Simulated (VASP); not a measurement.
Here is a VASP 6.6.1 calculation.

Contents of INCAR:

```
PREC = Accurate
ENCUT = 520
EDIFF = 1E-6
ISMEAR = -1
SIGMA = 0.05
LREAL = Auto
LASPH = T
NELM = 120
ALGO = Normal
ISIF = 2
LWAVE = F
LCHARG = F
GGA = CA
NBANDS = 69
GGA_COMPAT = F
```

File KPOINTS:

```
Automatic mesh
0
Gamma
  1 1 1
```

Contents of POSCAR:

```
NaH20BrO10
1.0
    7.6471670000      0.0000000000      0.0000000000
    0.0000000000      7.6471670000      0.0000000000
    0.0000000000      0.0000000000      7.6471670000
O H Na Br
10 20 1 1
Direct
    0.4019920057      0.7420133495      0.0985462983
    0.4303816041      0.2448880742      0.3538042258
    0.1234836378      0.6520061612      0.2096462651
    0.9644617412      0.5782925886      0.6876795027
    0.1582677611      0.1475709894      0.5540613929
    0.7119237752      0.1628053892      0.5890939743
    0.9749754386      0.2535579516     -0.0737397261
    0.2943966047      0.6049822111      0.5028790400
    0.5238802814      0.4193840673      0.7667937682
    0.4100603531      1.0877361512      1.0484797834
    0.5151580971      0.7351088318      0.0442647584
    0.3445589720      0.6370856031      0.0593945444
    0.3433689888      0.3375890706      0.3854368552
    0.4116557151      0.2031994332      0.2233637633
    0.0800557906      0.7783666814      0.1920580523
    0.0282196008      0.5759256990      0.2335636191
    0.8792798693      0.4950329972      0.7169583193
    0.9335352556      0.6757927478      0.7643614949
    0.2674062172      0.1225421127      0.4851862134
    0.1169714222      0.2736307446      0.5115489174
    0.7374234144      0.0475731732      0.6410086245
    0.6211319826      0.1530762961      0.4919991939
    0.8829544327      0.1680753147     -0.0437416889
    0.9705162709      0.3378767588      0.0260488623
    0.2524595056      0.5962338733      0.3718501244
    0.1970402896      0.5693088695      0.5903231877
    0.5223503031      0.4444129440      0.6456639433
    0.6190789347      0.3285399678      0.7614323056
    0.5414946476      1.0719002213      1.0594773202
    0.3767931314      0.9465989170      1.0331930766
    0.2591417188      0.2156484879      0.8454895780
    0.8106269943      0.8577294049      0.9940543995
```

Potentials or basis: VASP PAW LDA potentials, release 64 (O, H, Na_pv, Br).

Run with:

```console
$ cat potpaw_LDA.64/O/POTCAR potpaw_LDA.64/H/POTCAR potpaw_LDA.64/Na_pv/POTCAR potpaw_LDA.64/Br/POTCAR > POTCAR
$ mpirun -np 1 vasp_gam > vasp.out
```

(1) Estimate the band gap on the k mesh.

(2) Estimate the largest force.

(3) What does it give for the pressure?

Results:

(1) 3.21 eV.

(2) 3.139 eV/Å.

(3) -2.4 GPa.

Caveat: the k points lie up to 0.82 Å⁻¹ apart.

Timing: the LDA single point behind this (32 atoms in its input) needed 61 s (wall time) on one MPI rank of Intel Xeon 8481C. The host was shared with other jobs.
